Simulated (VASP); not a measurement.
# Ag (Fm-3m) in VASP: single point with PBEsol

Aim: the single point of Ag with PBEsol.

Program: VASP 6.6.1. These are calculated values, not measurements. Logs are shortened: lines on timing, memory, paths and dates and some standing lists are left out, and cuts for length are marked.

### 1 The cell of the first run

It takes space group Fm-3m (No. 225, cubic). Conventional cell: a = 4.054 Å, b = 4.054 Å, c = 4.054 Å, α = 90.00°, β = 90.00°, γ = 90.00°. Within 3.8 Å of Ag (site symmetry m-3m) lie 12 Ag at 2.87 Å.

### 2 Single point, PBEsol

Input file INCAR:

```
ALGO = Normal ; EDIFF = 1E-6
ENCUT = 500 ; GGA = PS
GGA_COMPAT = False ; ISIF = 2
ISMEAR = 0 ; ISYM = 0
LASPH = True ; LCHARG = False
LREAL = False ; LWAVE = False
NBANDS = 12 ; NELM = 120
PREC = Accurate ; SIGMA = 0.1
```

Input file KPOINTS:

```
k-points
0
Gamma
  12 9 24
```

Input file POSCAR:

```
Ag
1.0
    2.8669017010      0.0000000000      0.0000000000
    0.0000000000      4.0544112675      0.0000000000
    1.4334508505      2.0272056338      1.4334508505
Ag
1
Direct
    0.0000000000      0.0000000000      0.0000000000
```

Potentials or basis: VASP PAW PBE potentials, release 64 (Ag).

Started as:

```
> cat potpaw_PBE.64/Ag/POTCAR > POTCAR
> mpirun -np 1 vasp_std > vasp.out
```

OUTCAR:

```text
EDIFF = 1E-6
   ENCUT = 500
   GGA = PS
   ISIF = 2
   ISMEAR = 0
   ISYM = 0
   LASPH = True
   LREAL = False
   NELM = 120
   PREC = Accurate

 ion  position               nearest neighbor table
   1  0.000  0.000  0.000-

IMPORTANT INFORMATION: All symmetrisations will be switched off!
NOSYMM: (Re-)initialisation of all symmetry stuff for point group C_1.

----------------------------------------------------------------------------------------

                                     Primitive cell

  volume of cell :      16.6619

  direct lattice vectors                    reciprocal lattice vectors
     2.866901701  0.000000000  0.000000000     0.348808611  0.000000000 -0.348808611
     0.000000000  4.054411267  0.000000000     0.000000000  0.246644934 -0.348808611
     1.433450851  2.027205634  1.433450851     0.000000000  0.000000000  0.697617222

  length of vectors
     2.866901701  4.054411267  2.866901701     0.493289868  0.427201557  0.697617222

  position of ions in fractional coordinates (direct lattice)
     0.000000000  0.000000000  0.000000000

  ion indices of the primitive-cell ions
   primitive index   ion index
                 1           1

----------------------------------------------------------------------------------------

 KPOINTS: k-points

Automatic generation of k-mesh.
 Grid dimensions read from file:
 generate k-points for:   12    9   24

 Generating k-lattice:

  Cartesian coordinates                     Fractional coordinates (reciprocal lattice)
     0.029067384  0.000000000 -0.029067384     0.083333333  0.000000000  0.000000000
     0.000000000  0.027404993 -0.038756512     0.000000000  0.111111111  0.000000000
     0.000000000  0.000000000  0.029067384     0.000000000  0.000000000  0.041666667

  Length of vectors
     0.041107489  0.047466840  0.029067384

  Shift w.r.t. Gamma in fractional coordinates (k-lattice)
     0.000000000  0.000000000  0.000000000

 -----------------------------------------------------------------------------
|                                                                             |
|           W    W    AA    RRRRR   N    N  II  N    N   GGGG   !!!           |
|           W    W   A  A   R    R  NN   N  II  NN   N  G    G  !!!           |
|           W    W  A    A  R    R  N N  N  II  N N  N  G       !!!           |
|           W WW W  AAAAAA  RRRRR   N  N N  II  N  N N  G  GGG   !            |
|           WW  WW  A    A  R   R   N   NN  II  N   NN  G    G                |
|           W    W  A    A  R    R  N    N  II  N    N   GGGG   !!!           |
|                                                                             |
|     Your reciprocal lattice and k-lattice belong to different lattice       |
|     classes:                                                                |
|                                                                             |
|        The reciprocal lattice is body-centered cubic,                       |
|        whereas your k-lattice is base centered orthorhombic.                |
|                                                                             |
|     Results are often still useful ...                                      |
|                                                                             |
 -----------------------------------------------------------------------------

 WARNING: IBZKPT: internal override: KBLOWUP is changed to .FALSE.
      ... skipping the blow-up phase ...

 Subroutine IBZKPT returns following result:
 ===========================================

 Found   1298 irreducible k-points:

 Following reciprocal coordinates:
            Coordinates               Weight
  0.000000  0.000000  0.000000      1.000000
  0.083333  0.000000  0.000000      2.000000
  0.166667  0.000000  0.000000      2.000000
  0.250000  0.000000  0.000000      2.000000
  0.333333  0.000000  0.000000      2.000000
  0.416667  0.000000  0.000000      2.000000
[... 16 lines left out ...]
  0.250000  0.222222  0.000000      2.000000
  0.333333  0.222222  0.000000      2.000000
 [... further k-points ...]
   k-points           NKPTS =   1298   k-points in BZ     NKDIM =   1298   number of bands    NBANDS=     12
   number of dos      NEDOS =    301   number of ions     NIONS =      1
   total plane-waves  NPLWV =  17280
   dimension x,y,z NGX =    24 NGY =   30 NGZ =   24
   dimension x,y,z NGXF=    48 NGYF=   60 NGZF=   48
   ions per type =               1
   NGX,Y,Z   is equivalent  to a cutoff of  13.92, 12.30, 13.92 a.u.
   NGXF,Y,Z  is equivalent  to a cutoff of  27.83, 24.60, 27.83 a.u.
 SYSTEM =  unknown system
   PREC   = accura    normal or accurate (medium, high low for compatibility)
   ISTART =      0    job   : 0-new  1-cont  2-samecut
   ICHARG =      2    charge: 1-file 2-atom 10-const
   ISPIN  =      1    spin polarized calculation?
   LNONCOLLINEAR =      F non collinear calculations
   LSORBIT =      F    spin-orbit coupling
   LASPH  =      T    aspherical Exc in radial PAW
   ENCUT  =  500.0 eV  36.75 Ry    6.06 a.u.   5.23  7.39  5.23*2*pi/ulx,y,z
   NELM   =    120;   NELMIN=  2; NELMDL= -5     # of ELM steps
   EDIFF  = 0.1E-05   stopping-criterion for ELM
   LREAL  =      F    real-space projection
   EDIFFG = 0.1E-04   stopping-criterion for IOM
   NSW    =      0    number of steps for IOM
   IBRION =     -1    ionic relax: 0-MD 1-quasi-New 2-CG
   NFREE  =      0    steps in history (QN), initial steepest desc. (CG)
   ISIF   =      2    stress and relaxation
   ISYM   =      0    0-nonsym 1-usesym 2-fastsym
   POTIM  = 0.5000    time-step for ionic-motion
   TEBEG  =    0.0;   TEEND  =   0.0 temperature during run
   PSTRESS=    0.0 pullay stress
   NELECT =      11.0000    total number of electrons
   NUPDOWN=      -1.0000    fix difference up-down
   EMIN   =  10.00;   EMAX   =-10.00  energy-range for DOS
   EFERMI =   0.00;   METHOD = LEGACY
   ISMEAR =     0;   SIGMA  =   0.10  broadening in eV -4-tet -1-fermi 0-gaus
   EFERMI_NEDOS =   21; number of points for ismear=-14 and -15
   IALGO  =     38    algorithm
   IMIX   =      4    mixing-type and parameters
     AMIX     =   0.40;   BMIX     =  1.00
     AMIX_MAG =   1.60;   BMIX_MAG =  1.00
  volume/ion in A,a.u.               =      16.66       112.44
  Fermi-wavevector in a.u.,A,eV,Ry     =   1.425491  2.693788 27.647387  2.032026
  Thomas-Fermi vector in A             =   2.545870
   LORBIT       =      0    0 simple, 1 ext, 2 COOP (PROOUT), +10 PAW based schemes
   GGA     = PS    functional components
   LHFCALC =     F    Hartree Fock is set to
   AEXX    =    0.0000 exact exchange contribution
   IVDW    =     0    specifies the selected vdW correction
   LEPSILON=     F    determine dielectric tensor
   LRPA    =     F    only Hartree local field effects (RPA)
 non-spin polarized calculation
 Gauss-broadening in eV      SIGMA  =   0.10
  energy-cutoff  :      500.00
  volume of cell :       16.66
 maximum number of plane-waves:       444
 NGX is ok and might be reduce to    24

 number of electron      10.9999999 magnetization

 Free energy of the ion-electron system (eV)
  ---------------------------------------------------
  ext. energy  EPLUGINS =         0.00000000
  ---------------------------------------------------
  free energy    TOTEN  =        -3.30951628 eV

  energy without entropy =       -3.30838527  energy(sigma->0) =       -3.30895078

 E-fermi :   8.5227     XC(G=0): -12.5506

 val. band max:        8.4320060258   @ k =   0.0000  -0.2222   0.3333
 cond. band min:       8.5286613503   @ k =   0.5000   0.2222   0.2917
 fundamental gap:      0.0966553244
 Fermi energy:         8.5226637314

 k-point     1 :       0.0000    0.0000    0.0000
  band No.  band energies     occupation
      1       0.5530      2.00000
      2       3.6973      2.00000
      3       3.6988      2.00000
      4       3.6997      2.00000
      5       4.7885      2.00000
      6       4.7891      2.00000
      7      24.5893      0.00000
      8      28.2975      0.00000
      9      28.2985      0.00000
     10      28.2995      0.00000
     11      33.1771      0.00000
     12      34.4562      0.00000

 k-point     2 :       0.0833    0.0000    0.0000
  band No.  band energies     occupation
      1       0.8462      2.00000
      2       3.5795      2.00000
      3       3.8081      2.00000
      4       3.8085      2.00000
      5       4.6719      2.00000
      6       4.8397      2.00000
      7      24.7163      0.00000
      8      27.2925      0.00000
      9      27.6227      0.00000
     10      27.6229      0.00000
     11      33.9793      0.00000
     12      33.9797      0.00000

 k-point     3 :       0.1667    0.0000    0.0000
  band No.  band energies     occupation
      1       1.6413      2.00000
      2       3.2663      2.00000
      3       4.1256      2.00000
      4       4.1259      2.00000
      5       4.4358      2.00000
      6       4.9804      2.00000
      7      25.0323      0.00000
      8      25.7156      0.00000
      9      25.7158      0.00000
     10      25.8656      0.00000
     11      31.0464      0.00000
     12      34.3470      0.00000
[... 286 lines left out ...]
 k-point    23 :       0.2500    0.2222    0.0000
  band No.  band energies     occupation
      1       2.4939      2.00000
      2       3.0332      2.00000
      3       4.2186      2.00000
      4       4.6126      2.00000
      5       5.6842      2.00000
      6       8.8404      0.00001
      7      15.6721      0.00000
      8      20.3305      0.00000
      9      22.1528      0.00000
     10      25.4539      0.00000
     11      32.1498      0.00000
     12      35.5267      0.00000

 k-point    24 :       0.3333    0.2222    0.0000
  band No.  band energies     occupation
      1       2.3851      2.00000
      2       2.7730      2.00000
      3       4.5464      2.00000
      4       4.9937      2.00000
      5       5.6480      2.00000
      6      11.3603      0.00000
      7      14.7576      0.00000
      8      16.9713      0.00000
      9      21.1995      0.00000
     10      25.6082      0.00000
     11      31.8983      0.00000
     12      36.2801      0.00000

 [... further k-points ...]

------------------------ aborting loop because EDIFF is reached ----------------------------------------

  FORCE on cell =-STRESS in cart. coord.  units (eV):
  Direction    XX          YY          ZZ          XY          YZ          ZX
  --------------------------------------------------------------------------------------
  -------------------------------------------------------------------------------------
  Total        0.0212940     -0.0321228     -0.0718043      0.0000020     -0.0049095      0.0000016
  in kB        2.0476013     -3.0888739     -6.9045826      0.0001951     -0.4720935      0.0001527
  external PRESSURE =      -2.6486184 kB  Pullay stress =       0.0000000 kB

 VOLUME and BASIS-vectors are now :
 -----------------------------------------------------------------------------
  energy-cutoff  :      500.00
  volume of cell :       16.66
      direct lattice vectors                 reciprocal lattice vectors
     2.866901701  0.000000000  0.000000000     0.348808611  0.000000000 -0.348808611
     0.000000000  4.054411267  0.000000000     0.000000000  0.246644934 -0.348808611
     1.433450851  2.027205634  1.433450851     0.000000000  0.000000000  0.697617222

 POSITION                                       TOTAL-FORCE (eV/Angst)
 -----------------------------------------------------------------------------------
      0.00000      0.00000      0.00000         0.000000      0.000000     -0.000000
 -----------------------------------------------------------------------------------
    total drift:                                0.000000      0.000000     -0.000000

  FREE ENERGIE OF THE ION-ELECTRON SYSTEM (eV)
  ---------------------------------------------------
  free  energy   TOTEN  =        -3.3095162819 eV

  energy  without entropy=       -3.3083852701  energy(sigma->0) =       -3.30895078
```

It took 4.4 min on 1 thread of Intel Xeon (Emerald Rapids), shared host; peak memory 0.36 GiB.

Results:

```
Free energy            : -3.3095 eV
Pressure               : -0.3 GPa
Band gap on the k mesh : zero (an odd number of electrons rules out a gap without spin polarisation)
```

Levels at points of the mesh, in eV from the Fermi level:
```csv
k point,band 3,band 4,band 5,band 6,band 7,band 8
"(0.00, 0.00, 0.00)",-4.82,-4.82,-3.73,-3.73,16.07,19.77
"(0.50, 0.00, 0.00)",-2.93,-2.69,-2.68,1.55,6.93,10.75
"(0.00, 0.00, 0.50)",-2.93,-2.69,-2.68,1.55,6.93,10.75
"(0.50, 0.00, 0.50)",-2.93,-2.69,-2.68,1.55,6.93,10.75
```

Caveat: the PAW data sets were made with another functional, which shifts forces and pressure a little.

The gap in the log of VASP goes by the Fermi energy; the results here count the filled bands.